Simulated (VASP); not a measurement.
# GaN in VASP: a series of runs

The runs below take GaN through single point, with PBE+D3(BJ).

Everything below comes from runs of VASP 6.6.1. Logs are shortened: lines on timing, memory, paths and dates and some standing lists are left out, and cuts for length are marked.

## Step 1: The cell of the first run

The cell holds a slab with vacuum, 4 atoms: a = 3.207 Å, b = 3.207 Å, c = 17.500 Å, α = 90.00°, β = 90.00°, γ = 120.00°.

## Step 2: Single point, PBE+D3(BJ) (layers slid over each other)

INCAR reads:

```
PREC     = Accurate       # precision mode
ENCUT    = 520            # plane-wave cutoff, eV
EDIFF    = 1E-6           # SCF threshold, eV
ISMEAR   = 0              # smearing method
SIGMA    = 0.05           # smearing width, eV
LREAL    = False          # projectors in reciprocal space
LASPH    = True           # aspherical terms in the spheres
NELM     = 120            # most SCF steps
ALGO     = Normal         # electronic algorithm
ISIF     = 2              # what is computed and relaxed
LWAVE    = False          # write WAVECAR
LCHARG   = True           # write CHGCAR
LDIPOL   = True         
IDIPOL   = 3            
DIPOL    = 0.5 0.5 0.374
GGA      = PE             # functional
IVDW     = 12             # dispersion correction
LELF     = True           # ELF
LVHAR    = True         
LVACPOTAV= True         
NBANDS   = 26             # bands
GGA_COMPAT= False        
NELMDL   = -8
```

KPOINTS reads:

```
Automatic mesh
0
Gamma
  9 9 1
```

POSCAR reads:

```
GaN
1.0
    3.2065727982      0.0000000000      0.0000000000
   -1.6032863991      2.7769735023      0.0000000000
    0.0000000000      0.0000000000     17.5000000000
Ga N
2 2
Direct
    0.3333333333      0.6666666667      0.2571428571
    0.3333333333      1.1666666667      0.4914285714
    0.6666666667      0.3333333333      0.2571428571
    0.0000000000      1.5000000000      0.4914285714
```

Potentials or basis: VASP PAW PBE potentials, release 64 (Ga_d, N).

Command:

```console
> cat potpaw_PBE.64/Ga_d/POTCAR potpaw_PBE.64/N/POTCAR > POTCAR
> mpirun -np 1 vasp_std > vasp.out
```

OUTCAR:

```text
PREC = Accurate
   ENCUT = 520
   EDIFF = 1E-6
   ISMEAR = 0
   LREAL = False
   LASPH = True
   NELM = 120
   ISIF = 2
   GGA = PE
   IVDW = 12
   NELMDL = -8
 IVDW          = 12

 ion  position               nearest neighbor table
   1  0.333  0.667  0.257-   3 1.85   3 1.85   3 1.85
   2  0.333  0.167  0.491-   4 1.85   4 1.85   4 1.85
   3  0.667  0.333  0.257-   1 1.85   1 1.85   1 1.85
   4  0.000  0.500  0.491-   2 1.85   2 1.85   2 1.85

  LATTYP: Found a hexagonal cell.
 ALAT       =     3.2065727982
 C/A-ratio  =     5.4575402155

  Lattice vectors:

 A1 = (   3.2065727982,   0.0000000000,   0.0000000000)
 A2 = (  -1.6032863991,   2.7769735023,   0.0000000000)
 A3 = (   0.0000000000,   0.0000000000,  17.5000000000)

Analysis of symmetry for initial positions (statically):
=====================================================================
 Subroutine PRICEL returns:
 Original cell was already a primitive cell.

 Routine SETGRP: Setting up the symmetry group for a
 hexagonal supercell.

 Subroutine GETGRP returns: Found  4 space group operations
 (whereof  2 operations were pure point group operations)
 out of a pool of 24 trial point group operations.

The static configuration has the point symmetry C_1h.
 The point group associated with its full space group is C_2h.

Analysis of symmetry for dynamics (positions and initial velocities):
=====================================================================
 Subroutine PRICEL returns:
 Original cell was already a primitive cell.

 Routine SETGRP: Setting up the symmetry group for a
 hexagonal supercell.

 Subroutine GETGRP returns: Found  4 space group operations
 (whereof  2 operations were pure point group operations)
 out of a pool of 24 trial point group operations.

The dynamic configuration has the point symmetry C_1h.
 The point group associated with its full space group is C_2h.

 Subroutine INISYM returns: Found  4 space group operations
 (whereof  2 operations are pure point group operations),
 and found     1 'primitive' translations

----------------------------------------------------------------------------------------

                                     Primitive cell

  volume of cell :     155.8299

  direct lattice vectors                    reciprocal lattice vectors
     3.206572798  0.000000000  0.000000000     0.311859441  0.180052132  0.000000000
    -1.603286399  2.776973502  0.000000000     0.000000000  0.360104264  0.000000000
     0.000000000  0.000000000 17.500000000     0.000000000  0.000000000  0.057142857

  length of vectors
     3.206572798  3.206572798 17.500000000     0.360104264  0.360104264  0.057142857

  position of ions in fractional coordinates (direct lattice)
     0.333333333  0.666666667  0.257142857
     0.333333333  0.166666667  0.491428571
     0.666666667  0.333333333  0.257142857
     1.000000000  0.500000000  0.491428571

  ion indices of the primitive-cell ions
   primitive index   ion index
                 1           1
                 2           2
                 3           3
                 4           4

----------------------------------------------------------------------------------------

 KPOINTS: Automatic mesh

Automatic generation of k-mesh.
 Grid dimensions read from file:
 generate k-points for:    9    9    1

 Generating k-lattice:

  Cartesian coordinates                     Fractional coordinates (reciprocal lattice)
     0.034651049  0.020005792  0.000000000     0.111111111 -0.000000000  0.000000000
     0.000000000  0.040011585  0.000000000     0.000000000  0.111111111  0.000000000
     0.000000000  0.000000000  0.057142857     0.000000000  0.000000000  1.000000000

  Length of vectors
     0.040011585  0.040011585  0.057142857

  Shift w.r.t. Gamma in fractional coordinates (k-lattice)
     0.000000000  0.000000000  0.000000000

 Subroutine IBZKPT returns following result:
 ===========================================

 Found     25 irreducible k-points:

 Following reciprocal coordinates:
            Coordinates               Weight
  0.000000  0.000000  0.000000      1.000000
  0.111111  0.000000  0.000000      2.000000
  0.000000  0.111111  0.000000      4.000000
  0.222222 -0.000000  0.000000      2.000000
  0.000000  0.222222  0.000000      4.000000
  0.333333  0.000000  0.000000      2.000000
[... 16 lines left out ...]
 -0.222222 -0.444444  0.000000      4.000000
  0.444444  0.333333  0.000000      4.000000
   k-points           NKPTS =     25   k-points in BZ     NKDIM =     25   number of bands    NBANDS=     26
   number of dos      NEDOS =    301   number of ions     NIONS =      4
   total plane-waves  NPLWV =  80640
   dimension x,y,z NGX =    24 NGY =   24 NGZ =  140
   dimension x,y,z NGXF=    48 NGYF=   48 NGZF=  280
   ions per type =               2   2
   NGX,Y,Z   is equivalent  to a cutoff of  12.44, 12.44, 13.30 a.u.
   NGXF,Y,Z  is equivalent  to a cutoff of  24.89, 24.89, 26.60 a.u.
 SYSTEM =  unknown system
   PREC   = accura    normal or accurate (medium, high low for compatibility)
   ISTART =      0    job   : 0-new  1-cont  2-samecut
   ICHARG =      2    charge: 1-file 2-atom 10-const
   ISPIN  =      1    spin polarized calculation?
   LNONCOLLINEAR =      F non collinear calculations
   LSORBIT =      F    spin-orbit coupling
   LASPH  =      T    aspherical Exc in radial PAW
   ENCUT  =  520.0 eV  38.22 Ry    6.18 a.u.   5.96  5.96 32.54*2*pi/ulx,y,z
   NELM   =    120;   NELMIN=  2; NELMDL= -8     # of ELM steps
   EDIFF  = 0.1E-05   stopping-criterion for ELM
   LREAL  =      F    real-space projection
   EDIFFG = 0.1E-04   stopping-criterion for IOM
   NSW    =      0    number of steps for IOM
   IBRION =     -1    ionic relax: 0-MD 1-quasi-New 2-CG
   NFREE  =      0    steps in history (QN), initial steepest desc. (CG)
   ISIF   =      2    stress and relaxation
   ISYM   =      2    0-nonsym 1-usesym 2-fastsym
   POTIM  = 0.5000    time-step for ionic-motion
   TEBEG  =    0.0;   TEEND  =   0.0 temperature during run
   PSTRESS=    0.0 pullay stress
   NELECT =      36.0000    total number of electrons
   NUPDOWN=      -1.0000    fix difference up-down
   EMIN   =  10.00;   EMAX   =-10.00  energy-range for DOS
   EFERMI =   0.00;   METHOD = LEGACY
   ISMEAR =     0;   SIGMA  =   0.05  broadening in eV -4-tet -1-fermi 0-gaus
   EFERMI_NEDOS =   21; number of points for ismear=-14 and -15
   IALGO  =     38    algorithm
   IMIX   =      4    mixing-type and parameters
     AMIX     =   0.40;   BMIX     =  1.00
     AMIX_MAG =   1.60;   BMIX_MAG =  1.00
  volume/ion in A,a.u.               =      38.96       262.90
  Fermi-wavevector in a.u.,A,eV,Ry     =   1.004520  1.898268 13.729108  1.009061
  Thomas-Fermi vector in A             =   2.137141
   LORBIT       =      0    0 simple, 1 ext, 2 COOP (PROOUT), +10 PAW based schemes
   GGA     = PE    functional components
   LHFCALC =     F    Hartree Fock is set to
   AEXX    =    0.0000 exact exchange contribution
   IVDW    =    12    specifies the selected vdW correction
   LEPSILON=     F    determine dielectric tensor
   LRPA    =     F    only Hartree local field effects (RPA)
 non-spin polarized calculation
 Gauss-broadening in eV      SIGMA  =   0.05
  energy-cutoff  :      520.00
  volume of cell :      155.83
 maximum number of plane-waves:      4254
   NGX = 11   NGY = 11   NGZ = 65

 dipolmoment           0.000000      0.000000      0.000052 electrons x Angstroem

 number of electron      35.9999985 magnetization

 dipolmoment           0.000000      0.000000     -0.000003 electrons x Angstroem

 Free energy of the ion-electron system (eV)
  ---------------------------------------------------
  ext. energy  EPLUGINS =         0.00000000
  ---------------------------------------------------
  free energy    TOTEN  =       -22.92007685 eV

  energy without entropy =      -22.92007685  energy(sigma->0) =      -22.92007685

 E-fermi :  -2.0009     XC(G=0):  -4.5536

 val. band max:       -2.2245704822   @ k =   0.3333   0.3333   0.0000
 cond. band min:      -0.4088983119   @ k =   0.0000   0.0000   0.0000
 fundamental gap:      1.8156721703
 Fermi energy:        -2.0009198793

 k-point     1 :       0.0000    0.0000    0.0000
  band No.  band energies     occupation
      1     -17.5864      2.00000
      2     -17.5705      2.00000
      3     -15.6515      2.00000
      4     -15.6515      2.00000
      5     -15.6513      2.00000
      6     -15.6512      2.00000
[... 18 lines left out ...]
     25       5.2776      0.00000
     26       7.3781      0.00000

 k-point     2 :       0.1111    0.0000    0.0000
  band No.  band energies     occupation
      1     -17.4934      2.00000
      2     -17.4789      2.00000
      3     -15.6574      2.00000
      4     -15.6570      2.00000
      5     -15.6170      2.00000
      6     -15.6168      2.00000
[... 18 lines left out ...]
     25       5.3335      0.00000
     26       7.5979      0.00000

 k-point     3 :       0.0000    0.1111    0.0000
  band No.  band energies     occupation
      1     -17.4935      2.00000
      2     -17.4789      2.00000
      3     -15.6575      2.00000
      4     -15.6569      2.00000
      5     -15.6169      2.00000
      6     -15.6169      2.00000
[... 18 lines left out ...]
     25       5.3279      0.00000
     26       7.5823      0.00000

 k-point     4 :       0.2222   -0.0000    0.0000
  band No.  band energies     occupation
      1     -17.2715      2.00000
      2     -17.2606      2.00000
      3     -15.6545      2.00000
      4     -15.6533      2.00000
      5     -15.5275      2.00000
      6     -15.5273      2.00000
[... 18 lines left out ...]
     25       5.5285      0.00000
     26       6.7853      0.00000
[... 496 lines left out ...]
      1     -16.8819      2.00000
      2     -16.8772      2.00000
      3     -15.6247      2.00000
      4     -15.6227      2.00000
      5     -15.5170      2.00000
      6     -15.5140      2.00000
[... 18 lines left out ...]
     25       6.6100      0.00000
     26       7.6075      0.00000

 k-point    23 :      -0.2222   -0.4444    0.0000
  band No.  band energies     occupation
      1     -16.8822      2.00000
      2     -16.8766      2.00000
      3     -15.6241      2.00000
      4     -15.6234      2.00000
      5     -15.5163      2.00000
      6     -15.5151      2.00000
[... 18 lines left out ...]
     25       7.0255      0.00000
     26       7.6239      0.00000

 k-point    24 :       0.4444    0.3333    0.0000
  band No.  band energies     occupation
      1     -16.8821      2.00000
      2     -16.8768      2.00000
      3     -15.6244      2.00000
      4     -15.6230      2.00000
      5     -15.5164      2.00000
      6     -15.5149      2.00000
[... 18 lines left out ...]
     25       6.9423      0.00000
     26       7.6100      0.00000

 [... further k-points ...]

------------------------ aborting loop because EDIFF is reached ----------------------------------------

 Edisp (eV)   -0.47284

 E8    (eV) :    -0.1958

  FORCE on cell =-STRESS in cart. coord.  units (eV):
  Direction    XX          YY          ZZ          XY          YZ          ZX
  --------------------------------------------------------------------------------------
  -------------------------------------------------------------------------------------
  Total      -0.19220    -0.19323    -0.36712     0.00090     0.06462     0.11193
  in kB      -1.97608    -1.98673    -3.77453     0.00922     0.66440     1.15078
  external pressure =       -2.58 kB  Pullay stress =        0.00 kB

 VOLUME and BASIS-vectors are now :
 -----------------------------------------------------------------------------
  energy-cutoff  :      520.00
  volume of cell :      155.83
      direct lattice vectors                 reciprocal lattice vectors
     3.206572798  0.000000000  0.000000000     0.311859441  0.180052132  0.000000000
    -1.603286399  2.776973502  0.000000000     0.000000000  0.360104264  0.000000000
     0.000000000  0.000000000 17.500000000     0.000000000  0.000000000  0.057142857

 POSITION                                       TOTAL-FORCE (eV/Angst)
 -----------------------------------------------------------------------------------
     -0.00000      1.85132      4.50000        -0.004533     -0.002617      0.077146
      0.80164      0.46283      8.60000         0.004533      0.002617     -0.077146
      1.60329      0.92566      4.50000        -0.022867     -0.013202      0.003620
     -0.80164      1.38849      8.60000         0.022867      0.013202     -0.003620
 -----------------------------------------------------------------------------------
    total drift:                                0.000000      0.000000     -0.000117

  FREE ENERGIE OF THE ION-ELECTRON SYSTEM (eV)
  ---------------------------------------------------
  free  energy   TOTEN  =       -23.3929142941 eV

  energy  without entropy=      -23.3929142941  energy(sigma->0) =      -23.39291429

 vacuum level on the upper side and lower side of the slab         3.002         3.002
```

It took 4.8 min on 1 thread of Intel Xeon 8259CL, shared host; peak memory 0.31 GiB.

What came out:

| Property | Result |
| --- | --- |
| Free energy | -23.3929 eV |
| Largest force | 0.077 eV/Å |
| Band gap on the k mesh | 1.82 eV (least direct gap 2.18 eV) |
| Dispersion energy per atom | -0.118 eV |

Forces on the atoms (eV/Å):
```
Ga  -0.005 -0.003  0.077
Ga   0.005  0.003 -0.077
N   -0.023 -0.013  0.004
N    0.023  0.013 -0.004
```

Levels at points of the mesh, in eV from the valence-band top:
| k point | band 14 | band 15 | band 16 | band 17 | band 18 | band 19 | band 20 | band 21 | band 22 | band 23 |
| --- | --- | --- | --- | --- | --- | --- | --- | --- | --- | --- |
| (0.00, 0.00, 0.00) | -2.35 | -0.37 | -0.37 | -0.37 | -0.37 | 1.82 | 2.63 | 4.75 | 5.12 | 5.94 |

Caveat: the cell differs from its parent crystal (layers slid over each other).

[end of part 1 of 2]
